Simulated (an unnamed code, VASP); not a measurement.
## InP in VASP and in the unnamed code

The input INCAR:

```
PREC = Accurate ; ENCUT = 520
EDIFF = 1E-7 ; ISMEAR = -1
SIGMA = 0.02 ; LREAL = F
LASPH = T ; NELM = 80
ALGO = Normal ; ISIF = 2
LWAVE = F ; LCHARG = F
GGA = PE ; NBANDS = 46
```

KPOINTS

```
regular mesh
0
Gamma
  6 5 1
```

POSCAR

```
InP
1.0
    4.2139839895      0.0000000000      0.0000000000
    0.0000000000      5.9594733095      0.0000000000
    0.0000000000      0.0000000000     22.3210000000
In P
4 4
Direct
    0.0000000000      0.8306228423      0.3795078152
    0.5000000000      0.3982495645      0.4465324464
    0.0000000000      0.8982489786      0.5534676190
    0.5000000000      0.3306242134      0.6204913060
    0.5000000000      0.6231208331      0.3475683037
    0.0000000000      0.1480043267      0.4557465487
    0.5000000000      0.6480040725      0.5442545772
    0.0000000000      0.1231251689      0.6524313827
```

Input for the unnamed code:

```yaml
crystal:
  lattice:
    - [4.2139839895, 0.0, 0.0]
    - [0.0, 5.9594733095, 0.0]
    - [0.0, 0.0, 22.321]
  atoms:
    - { symbol: In, position: [0.0, 0.8306228423, 0.3795078152] }
    - { symbol: P, position: [0.5, 0.6231208331, 0.3475683037] }
    - { symbol: In, position: [0.5, 0.3982495645, 0.4465324464] }
    - { symbol: P, position: [0.0, 0.1480043267, 0.4557465487] }
    - { symbol: In, position: [0.0, 0.8982489786, 0.553467619] }
    - { symbol: P, position: [0.5, 0.6480040725, 0.5442545772] }
    - { symbol: In, position: [0.5, 0.3306242134, 0.620491306] }
    - { symbol: P, position: [0.0, 0.1231251689, 0.6524313827] }
kpoints:
  mp_grid: { grid: [6, 5, 1] }
scf:
  occupations: { method: fermi_dirac, width: 0.02 }
hamiltonian:
  xc: pbe
  pseudopotentials: { kind: paw }
output:
  forces: true
  stress: true
  eigenvalues: true
  core_levels:
    shells: { In: ["3d"] }
    counted_from: conduction_bottom
    add_spin: false
```

Alike in both runs: task single point; functional PBE; k mesh 6 × 5 × 1; occupations fermi-dirac, width 0.02 eV; no spin polarisation.

```csv
,VASP,unnamed code
version,VASP 6.6.1,unnamed code
potentials or method,"VASP PAW PBE potentials, release 64 (In_d, P)","PAW with the unnamed code's default frozen-core files, scalar-relativistic"
plane-wave cutoff (eV),520,420
valence electrons in the cell,72,72
```

```tsv
	VASP	unnamed code	unnamed code less VASP
gap on the k mesh at the Fermi level (eV)	1.22	1.22	-0.002
rms of the force components (eV/Å)	0.005	0.001	-0.0030
```

The unnamed code's warnings: structure snapped to symmetry.

Run times:

- unnamed code: 36 s of wall time on 3 threads of an Arm Neoverse V2, started by `dft run input.yaml --threads 3 --pin off --max-ram 8192MiB --backend cpu --events-out ev --progress --plain --runs-dir out`.

Each time is that of a single run on a shared host, so it is rough. A run may also have computed things that aren't shown. The unnamed code was a development build.
